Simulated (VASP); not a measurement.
Write the native input for VASP 6.6.1 that does the following.

* Task: single point
* Functional: PBE
* Potentials or basis: VASP PAW PBE potentials, release 64 (Fe, Y_sv, Ni)
* Cutoff: 520 eV
* k mesh: 1 × 1 × 1, shifted
* Occupations: fermi-dirac, width 0.162 eV
* Spin: no spin polarisation
* Dipole correction: no
* Further INCAR settings: LREAL = Auto; ALGO = Normal; EDIFF = 1e-07; NBANDS = 104; ISYM = 0

The structure of Y5Fe14Ni lies in POSCAR:

```
Y5Fe14Ni
1.0
    6.9236040000     -0.0985920000      0.1848830000
   -0.0985920000      6.9182000000      0.2398490000
    0.1848830000      0.2398490000      7.1382230000
Fe Y Ni
14 5 1
Direct
    0.7278422258      0.3163370663      0.3153289294
    0.8279453787      0.4855120080      0.6186543072
    0.9853524168      0.7350094698      1.0094282292
    0.6295526579      0.9985934559      0.3897060619
    0.5371706793      0.5981737336      0.3736151002
    0.1885977432      0.5076519736      0.3010408424
    0.0435918021      0.6612917123      0.6979911472
    0.9168830817     -0.0316632539      0.2324923591
    0.1369041767      0.0663915931      0.9830615810
    0.3269840187      0.6401474224      0.0505322536
    0.8535168210      0.7277873104      0.4017434298
    0.6388675926      0.7566290822      0.0997082207
    0.7193281389      0.4690358114      0.0229496452
    0.4430992355      0.3375989600      0.0967688613
    0.3150528003      0.3077998589      0.6815108753
    0.6224581947      0.0750174627      0.9022034193
    0.5183670995      0.7087288731      0.7030580053
    0.2855746206      0.9462261656      0.3200118164
    0.9174523741      1.0069848701      0.6360115590
    0.9782383123      0.3261772500      0.1224437901
```

One way to write it, as run:

INCAR

```
  PREC = Accurate
  ENCUT = 520
  EDIFF = 1E-7
  ISMEAR = -1
  SIGMA = 0.162
  LREAL = Auto
  LASPH = True
  NELM = 80
  ALGO = Normal
  ISIF = 2
  LWAVE = False
  LCHARG = True
  GGA = PE
  LELF = True
  LVHAR = True
  ISYM = 0
  NBANDS = 104
```

KPOINTS

```
Automatic mesh
0
Gamma
  1 1 1
  0.25 0.25 0.25
```

Potentials or basis: VASP PAW PBE potentials, release 64 (Fe, Y_sv, Ni).

Command:

```sh
$ cat potpaw_PBE.64/Fe/POTCAR potpaw_PBE.64/Y_sv/POTCAR potpaw_PBE.64/Ni/POTCAR > POTCAR
$ mpirun -np 1 vasp_std > vasp.out
```

Results of the run:

```yaml
Pressure: -4.3 GPa
Largest_force: 2.789 eV/Å
Band_gap_on_the_k_mesh: zero (an odd number of electrons rules out a gap without spin polarisation)
```

Caveat: the k points lie up to 0.91 Å⁻¹ apart, too coarse for converged energies and pressures of a metal; the atoms stand as in a frame of molecular dynamics; the run has no spin polarisation.

Wall time 9.3 min on 1 thread of Intel(R) Xeon(R) Platinum 8259CL CPU @ 2.50GHz (Skylake/Cascade Lake) (shared host), peak memory 0.42 GiB.
